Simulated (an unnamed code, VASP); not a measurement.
**One calculation of Hf, two programs**

File INCAR:

```
SYSTEM = Hf
PREC = Accurate
ENCUT = 520
EDIFF = 1E-7
ISMEAR = -1
SIGMA = 0.1
LREAL = .FALSE.
LASPH = .TRUE.
NELM = 60
ALGO = Normal
ISIF = 2
LWAVE = .FALSE.
LCHARG = .FALSE.
NBANDS = 17
```

The input KPOINTS:

```
Automatic mesh
0
G
  19 19 11
  0 0 0
```

POSCAR

```
Hf
1.0
    3.1594337388      0.0000000000      0.0000000000
   -1.5797168694      2.7361498794      0.0000000000
    0.0000000000      0.0000000000      5.0126541235
Hf
2
Direct
    0.3333333333      0.6666666667      0.2500000000
    0.6666666667      0.3333333333      0.7500000000
```

Input for the unnamed code:

```yaml
crystal:
  lattice:
    - [3.1594337378, 0.0, 0.0]
    - [-1.5797168689, 2.7361498785, 0.0]
    - [0.0, 0.0, 5.0126541241]
  atoms:
    - { symbol: Hf, position: [0.3333333333, 0.6666666667, 0.25] }
    - { symbol: Hf, position: [0.6666666667, 0.3333333333, 0.75] }
hamiltonian:
  xc: lda
  pseudopotentials:
    kind: paw
    paw:
      Hf: "pseudopotentials/Hf.paw"
basis:
  ecutwfc: 420
  fft_grid_basis: typed
kpoints:
  mp_grid: { grid: [19, 19, 11], shift: [0, 0, 0] }
magnetization:
  spin_polarized: false
scf:
  occupations: { method: fermi_dirac, width: 0.1 }
output:
  stress: true
```

Alike in both runs: task single point; functional LDA; k mesh 19 × 19 × 11; occupations fermi-dirac, width 0.1 eV; no spin polarisation.

|  | VASP | unnamed code |
| --- | --- | --- |
| version | VASP 6.6.1 | unnamed code |
| potentials or method | VASP PAW LDA potentials, release 64 (Hf_pv) | plane waves (420 eV) with PAW, scalar-relativistic |
| plane-wave cutoff (eV) | 520 | 420 |
| valence electrons in the cell | 20 | 52 |

The unnamed code gave:

| Quantity | Value |
| --- | --- |
| pressure (GPa) | -4.4 |
| traceless stress, the component that is largest in VASP (GPa) | -0.11 |

Q: Estimate VASP's values.

A: Pressure (GPa): -4.4; traceless stress, the component that is largest in VASP (GPa): -0.13.

The unnamed code warns that its potentials were made for another functional, while VASP's fit it. LDA's correlation is that of Perdew and Zunger in VASP and of Perdew and Wang (1992) in the unnamed code. VASP's potentials hold 20 valence electrons a cell and the unnamed code's 52, so a difference there can come from the potentials and not from the codes.

Neither program's run includes spin-orbit coupling.
